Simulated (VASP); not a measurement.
# AlRu (Pm-3m) in VASP: further runs

The runs below take AlRu through elastic constants, with LDA.

Everything below comes from runs of VASP 6.6.1. Logs are shortened: lines on timing, memory, paths and dates and some standing lists are left out, and cuts for length are marked.

## 1. The cell of the first run

The structure is cubic, space group Pm-3m (No. 221). The conventional cell has a = 2.890 Å, b = 2.890 Å, c = 2.890 Å, α = 90.00°, β = 90.00°, γ = 90.00°. Within 3.3 Å of Al (site symmetry m-3m) lie 8 Ru at 2.50 Å and 6 Al at 2.89 Å. Ru (site symmetry m-3m) has 8 Al at 2.50 Å and 6 Ru at 2.89 Å within 3.3 Å.

## 2. Elastic constants, LDA

INCAR reads:

```
  PREC = Accurate
  ENCUT = 600
  EDIFF = 1E-8
  ISMEAR = -1
  SIGMA = 0.15
  LREAL = F
  LASPH = T
  NELM = 60
  ALGO = Normal
  ISIF = 3
  LWAVE = F
  LCHARG = F
  IBRION = 6
  NFREE = 2
  POTIM = 0.015
  NSW = 1
```

KPOINTS reads:

```
regular mesh
0
Gamma
  14 14 14
```

POSCAR reads:

```
AlRu
1.0
    2.8899003266      0.0000000000      0.0000000000
    0.0000000000      2.8899003266      0.0000000000
    0.0000000000      0.0000000000      2.8899003266
Al Ru
1 1
Direct
    0.0000000000      0.0000000000      0.0000000000
    0.5000000000      0.5000000000      0.5000000000
```

Potentials or basis: VASP PAW LDA potentials, release 64 (Al, Ru_pv).

Started as:

```
$ cat potpaw_LDA.64/Al/POTCAR potpaw_LDA.64/Ru_pv/POTCAR > POTCAR
$ mpirun -np 1 vasp_std > vasp.out
```

OUTCAR:

```text
PREC = Accurate
   ENCUT = 600
   EDIFF = 1E-8
   ISMEAR = -1
   LREAL = F
   LASPH = T
   NELM = 60
   ISIF = 3
   IBRION = 6
   NFREE = 2
   POTIM = 0.015
   NSW = 1

 ion  position               nearest neighbor table
   1  0.000  0.000  0.000-   2 2.50   2 2.50   2 2.50   2 2.50   2 2.50   2 2.50   2 2.50   2 2.50

   2  0.500  0.500  0.500-   1 2.50   1 2.50   1 2.50   1 2.50   1 2.50   1 2.50   1 2.50   1 2.50

  LATTYP: Found a simple cubic cell.
 ALAT       =     2.8899003266

  Lattice vectors:

 A1 = (   2.8899003266,   0.0000000000,   0.0000000000)
 A2 = (   0.0000000000,   2.8899003266,   0.0000000000)
 A3 = (   0.0000000000,   0.0000000000,   2.8899003266)

Analysis of symmetry for initial positions (statically):
=====================================================================
 Subroutine PRICEL returns:
 Original cell was already a primitive cell.

 Routine SETGRP: Setting up the symmetry group for a
 simple cubic supercell.

 Subroutine GETGRP returns: Found 48 space group operations
 (whereof 48 operations were pure point group operations)
 out of a pool of 48 trial point group operations.

The static configuration has the point symmetry O_h .

Analysis of symmetry for dynamics (positions and initial velocities):
=====================================================================
 Subroutine PRICEL returns:
 Original cell was already a primitive cell.

 Routine SETGRP: Setting up the symmetry group for a
 simple cubic supercell.

 Subroutine GETGRP returns: Found 48 space group operations
 (whereof 48 operations were pure point group operations)
 out of a pool of 48 trial point group operations.

The dynamic configuration has the point symmetry O_h .

 Subroutine INISYM returns: Found 48 space group operations
 (whereof 48 operations are pure point group operations),
 and found     1 'primitive' translations

----------------------------------------------------------------------------------------

                                     Primitive cell

  volume of cell :      24.1351

  direct lattice vectors                    reciprocal lattice vectors
     2.889900327  0.000000000  0.000000000     0.346032696  0.000000000  0.000000000
     0.000000000  2.889900327  0.000000000     0.000000000  0.346032696  0.000000000
     0.000000000  0.000000000  2.889900327     0.000000000  0.000000000  0.346032696

  length of vectors
     2.889900327  2.889900327  2.889900327     0.346032696  0.346032696  0.346032696

  position of ions in fractional coordinates (direct lattice)
     0.000000000  0.000000000  0.000000000
     0.500000000  0.500000000  0.500000000

  ion indices of the primitive-cell ions
   primitive index   ion index
                 1           1
                 2           2

----------------------------------------------------------------------------------------

 KPOINTS: regular mesh

Automatic generation of k-mesh.
 Grid dimensions read from file:
 generate k-points for:   14   14   14

 Generating k-lattice:

  Cartesian coordinates                     Fractional coordinates (reciprocal lattice)
     0.024716621  0.000000000  0.000000000     0.071428571  0.000000000  0.000000000
     0.000000000  0.024716621  0.000000000     0.000000000  0.071428571  0.000000000
     0.000000000  0.000000000  0.024716621     0.000000000  0.000000000  0.071428571

  Length of vectors
     0.024716621  0.024716621  0.024716621
[... 106 lines left out ...]

  FORCE on cell =-STRESS in cart. coord.  units (eV):
  Direction    XX          YY          ZZ          XY          YZ          ZX
  --------------------------------------------------------------------------------------
  -------------------------------------------------------------------------------------
  Total        2.8301214      2.8301214      2.8301214      0.0000000      0.0000000     -0.0000000
  in kB      187.8741622    187.8741622    187.8741622      0.0000000      0.0000000     -0.0000000
  external PRESSURE =     187.8741622 kB  Pullay stress =       0.0000000 kB
[... 89 lines left out ...]
  FREE ENERGIE OF THE ION-ELECTRON SYSTEM (eV)
  ---------------------------------------------------
  free  energy   TOTEN  =       -16.0881104185 eV

  energy  without entropy=      -15.9895012584  energy(sigma->0) =      -16.03880584

[... ionic steps 4 to 14 ...]

--------------------------------------- Ionic step       15  -------------------------------------------

 number of electron      17.0000002 magnetization

------------------------ aborting loop because EDIFF is reached ----------------------------------------
[... 67 lines left out ...]
--------------------------------------- Ionic step       17  -------------------------------------------

 number of electron      17.0000003 magnetization

 Free energy of the ion-electron system (eV)
  ---------------------------------------------------
  ext. energy  EPLUGINS =         0.00000000
  ---------------------------------------------------
  free energy    TOTEN  =       -16.13746583 eV

  energy without entropy =      -16.03675522  energy(sigma->0) =      -16.08711053

 E-fermi :  12.0881     XC(G=0): -13.3338

 val. band max:       12.0849631980   @ k =   0.5000   0.2857   0.1429
 cond. band min:      12.1099183080   @ k =   0.0714   0.0714   0.0000
 fundamental gap:      0.0249551100
 Fermi energy:        12.0881306469

 k-point     1 :       0.0000    0.0000    0.0000
  band No.  band energies     occupation
      1     -29.5427      2.00000
      2     -29.5427      2.00000
      3     -29.5426      2.00000
      4       1.7814      2.00000
      5       7.8588      2.00000
      6       7.8590      2.00000
      7      12.2783      0.43919
      8      12.2787      0.43829
      9      12.2787      0.43829
     10      18.6023      0.00000
     11      18.6023      0.00000
     12      18.6024      0.00000
[... 331 lines left out ...]
 k-point    24 :       0.3571    0.2143    0.0000
  band No.  band energies     occupation
      1     -29.7833      2.00000
      2     -29.6394      2.00000
      3     -29.5101      2.00000
      4       4.8341      2.00000
      5       7.6778      2.00000
      6       9.1120      2.00000
      7      10.2098      1.99999
      8      10.6772      1.99984
      9      11.6551      1.89438
     10      15.0866      0.00000
     11      19.0827      0.00000
     12      21.2882      0.00000

 [... further k-points ...]
[... 5 lines left out ...]
  --------------------------------------------------------------------------------------
  -------------------------------------------------------------------------------------
  Total        2.8305790      2.8347342      2.8347342      0.0000000     -0.0000000     -0.0000000
  in kB      187.9045398    188.1803790    188.1803790      0.0000000     -0.0000000     -0.0000000
  external PRESSURE =     188.0884326 kB  Pullay stress =       0.0000000 kB
[... 17 lines left out ...]
  FREE ENERGIE OF THE ION-ELECTRON SYSTEM (eV)
  ---------------------------------------------------
  free  energy   TOTEN  =       -16.1374658332 eV

  energy  without entropy=      -16.0367552210  energy(sigma->0) =      -16.08711053

 INTERNAL STRAIN TENSORS FROM STRAINED CELLS
 ============================================

 INTERNAL STRAIN TENSOR FOR ION    1 for displacements in x,y,z  (eV/Angst):
          X           Y           Z          XY          YZ          ZX
  --------------------------------------------------------------------------------
  x     0.00000     0.00000     0.00000     0.00000     0.00000     0.00000
  y     0.00000     0.00000     0.00000     0.00000     0.00000     0.00000
  z     0.00000     0.00000     0.00000     0.00000     0.00000     0.00000

 INTERNAL STRAIN TENSORS FROM DISPLACED ATOMS
 ============================================

 INTERNAL STRAIN TENSOR FOR ION    1 for displacements in x,y,z  (eV/Angst):
          X           Y           Z          XY          YZ          ZX
  --------------------------------------------------------------------------------
  x     0.00000     0.00000     0.00000     0.00000     0.00000     0.00000
  y     0.00000     0.00000     0.00000     0.00000     0.00000     0.00000
  z     0.00000     0.00000     0.00000     0.00000     0.00000     0.00000

 INTERNAL STRAIN TENSOR FOR ION    2 for displacements in x,y,z  (eV/Angst):
          X           Y           Z          XY          YZ          ZX
  --------------------------------------------------------------------------------
  x     0.00000     0.00000     0.00000     0.00000     0.00000     0.00000
  y     0.00000     0.00000     0.00000     0.00000     0.00000     0.00000
  z     0.00000     0.00000     0.00000     0.00000     0.00000     0.00000

 Eigenvectors and eigenvalues of the dynamical matrix
 ----------------------------------------------------

   1 f  =   11.106005 THz    69.781087 2PiTHz  370.456451 cm-1    45.930725 meV
             X         Y         Z           dx          dy          dz
      0.000000  0.000000  0.000000    -0.888424   -0.000000   -0.000000
      1.444950  1.444950  1.444950     0.459024    0.000000    0.000000
[... 21 lines left out ...]
   6 f/i=    0.000027 THz     0.000167 2PiTHz    0.000884 cm-1     0.000110 meV
             X         Y         Z           dx          dy          dz
      0.000000  0.000000  0.000000     0.000000    0.187719    0.418885
      1.444950  1.444950  1.444950    -0.000000    0.363323    0.810736

--------------------------------------------------------------------------------------------------------

 ELASTIC MODULI CONTR FROM IONIC RELAXATION (kBar)
 Direction    XX          YY          ZZ          XY          YZ          ZX
 --------------------------------------------------------------------------------
 XX           0.0000      0.0000      0.0000      0.0000      0.0000      0.0000
 YY           0.0000      0.0000      0.0000      0.0000      0.0000      0.0000
 ZZ           0.0000      0.0000      0.0000      0.0000      0.0000      0.0000
 XY           0.0000      0.0000      0.0000      0.0000      0.0000      0.0000
 YZ           0.0000      0.0000      0.0000      0.0000      0.0000      0.0000
 ZX           0.0000      0.0000      0.0000      0.0000      0.0000      0.0000
 --------------------------------------------------------------------------------

 TOTAL ELASTIC MODULI (kBar)
 Direction    XX          YY          ZZ          XY          YZ          ZX
 --------------------------------------------------------------------------------
 XX        4444.6127   2145.3935   2145.3935      0.0000     -0.0000      0.0000
 YY        2145.3935   4444.6127   2145.3935     -0.0000     -0.0000     -0.0000
 ZZ        2145.3935   2145.3935   4444.6127      0.0000     -0.0000      0.0000
 XY           0.0000     -0.0000      0.0000   1728.3400      0.0000      0.0000
 YZ          -0.0000     -0.0000     -0.0000      0.0000   1728.3400      0.0000
 ZX           0.0000     -0.0000      0.0000      0.0000      0.0000   1728.3400
 --------------------------------------------------------------------------------
```

Wall time 10 min (1 thread of AMD EPYC 7R13, shared host); peak memory 0.59 GiB.

Results:

* Elastic constants C11, C12, C44: 463, 233, 173 GPa
* Voigt bulk modulus: 310 GPa
* Highest phonon frequency at Γ, LO-TO splitting left out: 370 cm⁻¹

Phonon frequencies in cm⁻¹ (negative: imaginary):
```tsv
q point	frequencies
(0.000, 0.000, 0.000)	0 0 0 370 370 370
```

Elastic tensor in Voigt notation (GPa, in the Cartesian axes of the cell as first typed):
```
463 233 233   0   0   0
233 463 233   0   0   0
233 233 463   0   0   0
  0   0   0 173   0   0
  0   0   0   0 173   0
  0   0   0   0   0 173
```

Clamped-ion elastic tensor (GPa):
```
463 233 233   0   0   0
233 463 233   0   0   0
233 233 463   0   0   0
  0   0   0 173   0   0
  0   0   0   0 173   0
  0   0   0   0   0 173
```

Pressure term: the cell is under a pressure of 18.8 GPa, the mean of the first three numbers on the first "in kB" line of OUTCAR. By the convention of its IBRION = 6 tables, VASP leaves the pressure out of the nine constants of the upper-left block (C11, C12, …, C33). The slopes of stress against strain, which give the moduli and decide stability, include it. So 18.8 GPa was added to those nine, and the others, such as C44, are unchanged. That makes C11 463 GPa in place of 444, and the Voigt bulk modulus 310 GPa in place of 291. The table in the OUTCAR excerpt is as VASP printed it.

Caveat: the cell is under stress, which shifts elastic constants.

## 3. Elastic constants, LDA

This run uses another cell than the first one, of 12.55 Å³/atom, 1.040 times its volume.

INCAR reads:

```
SYSTEM = AlRu
PREC     = Accurate       ! precision mode
ENCUT    = 600            ! plane-wave cutoff, eV
EDIFF    = 1E-8           ! SCF threshold, eV
ISMEAR   = -1             ! smearing method
SIGMA    = 0.15           ! smearing width, eV
LREAL    = .False.        ! projectors in reciprocal space
LASPH    = .True.         ! aspherical terms in the spheres
NELM     = 100            ! most SCF steps
ALGO     = Normal         ! electronic algorithm
ISIF     = 3              ! what is computed and relaxed
LWAVE    = .False.        ! write WAVECAR
LCHARG   = .True.         ! write CHGCAR
GGA      = CA             ! functional
NBANDS   = 16             ! bands
IBRION   = 6              ! ionic algorithm
NFREE    = 2            
POTIM    = 0.015          ! step
NSW      = 1              ! ionic steps
```

KPOINTS reads:

```
Automatic mesh
0
Gamma
  14 14 14
  0 0 0
```

POSCAR reads:

```
AlRu
1.0
    2.9276575817      0.0000000000      0.0000000000
    0.0000000000      2.9276575817      0.0000000000
    0.0000000000      0.0000000000      2.9276575817
Al Ru
1 1
Direct
    0.0000000000      0.0000000000      0.0000000000
    0.5000000000      0.5000000000      0.5000000000
```

Potentials or basis: VASP PAW LDA potentials, release 64 (Al, Ru_pv).

Started as:

```
$ cat potpaw_LDA.64/Al/POTCAR potpaw_LDA.64/Ru_pv/POTCAR > POTCAR
$ mpirun -np 1 vasp_std > vasp.out
```

Run time: 16 min. Hardware: 1 thread of AMD EPYC 7R13, shared host; peak memory 0.68 GiB.

It converged, with:

```
Elastic constants C11, C12, C44                         : 401, 195, 153 GPa
Voigt bulk modulus                                      : 264 GPa
Highest phonon frequency at Γ, LO-TO splitting left out : 345 cm⁻¹
```

Phonon frequencies in cm⁻¹ (negative: imaginary):
| q point | frequencies |
| --- | --- |
| (0.000, 0.000, 0.000) | 0 0 0 345 345 345 |

Elastic tensor in Voigt notation (GPa, in the Cartesian axes of the cell as first typed):
```
401 195 195   0   0   0
195 401 195   0   0   0
195 195 401   0   0   0
  0   0   0 153   0   0
  0   0   0   0 153   0
  0   0   0   0   0 153
```

Clamped-ion elastic tensor (GPa):
```
401 195 195   0   0   0
195 401 195   0   0   0
195 195 401   0   0   0
  0   0   0 153   0   0
  0   0   0   0 153   0
  0   0   0   0   0 153
```

Pressure term: here the cell is under a pressure of 7.7 GPa, so 7.7 GPa was added to the nine constants of the upper-left block (C11, C12, …, C33). That makes C11 401 GPa in place of 393, and the Voigt bulk modulus 264 GPa in place of 256.

Caveat: the cell is under stress, which shifts elastic constants.
